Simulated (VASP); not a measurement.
The system is HfN.

```
CELL_PARAMETERS angstrom
0.00000 2.26500 2.26500
2.26500 0.00000 2.26500
2.26500 2.26500 0.00000
ATOMIC_POSITIONS crystal
Hf 0.00000 0.00000 0.00000
N 0.50000 0.50000 0.50000
```

* Program: VASP 6.6.1
* Task: relaxation of cell and atoms
* Functional: LDA
* Potentials or basis: VASP PAW LDA potentials, release 64 (Hf_pv, N)
* Cutoff: 600 eV
* k mesh: 16 × 16 × 16
* Occupations: gaussian, width 0.2 eV
* Spin: no spin polarisation

At the start: pressure -12.7 GPa; volume 11.62 Å³/atom.

Question: How do energy, volume and symmetry change on relaxing?

Answer: Over 4 steps the energy falls by 21.3 meV/atom and the volume is 11.10 Å³/atom (-4.4 %); space group Fm-3m (No. 225, to 0.1 Å) before and after.

The path:
| step | energy change (eV) | largest force (eV/Å) | pressure (GPa) | volume (Å³) |
| --- | --- | --- | --- | --- |
| 1 | 0.0000 | 0.0000 | -12.70 | 23.24 |
| 2 | 0.1466 | 0.0000 | 34.08 | 20.28 |
| 3 | -0.0426 | 0.0000 | -0.43 | 22.24 |
| 4 | -0.0426 | 0.0000 | -0.04 | 22.21 |

Final structure:
```
Hf N
1.0
     0.00000    2.23101    2.23101
     2.23101    0.00000    2.23101
     2.23101    2.23101    0.00000
Hf N
1 1
Direct
  0.00000 0.00000 0.00000
  0.50000 0.50000 0.50000
```

Caveat: an odd number of electrons without spin polarisation forces a metal; a magnetic or distorted state may lie lower.

The LDA cell relaxation behind this (2 atoms in its input) took 56 s (wall time) on one MPI rank of Intel Xeon 6975P-C (Granite Rapids). The command was `mpirun -np 1 vasp_std > vasp.out`. The host was shared, so the time is rough.
